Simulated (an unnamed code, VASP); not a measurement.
## BN in VASP and in the unnamed code

File INCAR:

```
  ALGO = Normal
  EDIFF = 1E-7
  ENCUT = 520
  ISIF = 2
  ISMEAR = 0
  LASPH = True
  LCHARG = False
  LREAL = False
  LWAVE = False
  NBANDS = 16
  NELM = 60
  PREC = Accurate
  SIGMA = 0.05
```

The input KPOINTS:

```
k-points
0
Gamma
  12 12 4
```

POSCAR

```
BN
1.0
    2.4092463239      0.0000000000      0.0000000000
   -1.2046231620      2.0864685205      0.0000000000
    0.0000000000      0.0000000000      7.0947485747
B N
2 2
Direct
    0.3333333333      0.6666666667      0.2500000000
    0.6666666667      0.3333333333      0.7500000000
    0.3333333333      0.6666666667      0.7500000000
    0.6666666667      0.3333333333      0.2500000000
```

Input for the unnamed code:

```yaml
crystal:
  lattice:
    - [2.4092463239, 0.0, 0.0]
    - [-1.204623162, 2.0864685205, 0.0]
    - [0.0, 0.0, 7.0947485747]
  atoms:
    - { symbol: B, position: [0.3333333333, 0.6666666667, 0.25] }
    - { symbol: B, position: [0.6666666667, 0.3333333333, 0.75] }
    - { symbol: "N", position: [0.3333333333, 0.6666666667, 0.75] }
    - { symbol: "N", position: [0.6666666667, 0.3333333333, 0.25] }
basis:
  ecutwfc: 520.0
kpoints:
  mp_grid: { grid: [12, 12, 4] }
hamiltonian:
  xc: lda
  pseudopotentials: { kind: paw, paw: { folder: soft_1 } }
scf:
  occupations: { method: gaussian, width: 0.05 }
output:
  forces: true
  stress: true
  eigenvalues: true
  write_density: true
  write_potential: true
  elf: true
  volumetric_format: npy
```

Alike in both runs: task single point; functional LDA; k mesh 12 × 12 × 4; occupations gaussian, width 0.05 eV; no spin polarisation.

|  | VASP | unnamed code |
| --- | --- | --- |
| version | VASP 6.6.1 | unnamed code |
| potentials or method | VASP PAW LDA potentials, release 64 (B, N), cutoff 520 eV | scalar-relativistic, plane waves, PAW |
| valence electrons in the cell | 16 | 16 |

VASP gave:

* gap on the k mesh at the Fermi level (eV): 4.36
* least direct gap on the mesh (eV): 4.80
* pressure (GPa): 25.9
* traceless stress, the component that is largest in VASP (GPa): -27.47

Question: What did the unnamed code give for the same quantities?

Answer: gap on the k mesh at the Fermi level (eV): 4.37; least direct gap on the mesh (eV): 4.80; pressure (GPa): 25.3; traceless stress, the component that is largest in VASP (GPa): -26.69.

LDA's correlation is that of Perdew and Zunger in VASP and of Perdew and Wang (1992) in the unnamed code.

Time and hardware:

- unnamed code: 1.8 s of wall time on 1 thread of an Intel Xeon 6975P-C (Granite Rapids), started by `dft run input.yaml --threads 1 --pin off --max-ram 2048MiB --backend cpu --events-out ev --progress --plain --runs-dir out`.

Each time is that of a single run on a shared host, so it is rough. A time includes anything else that the run computed. The unnamed code was a development build.
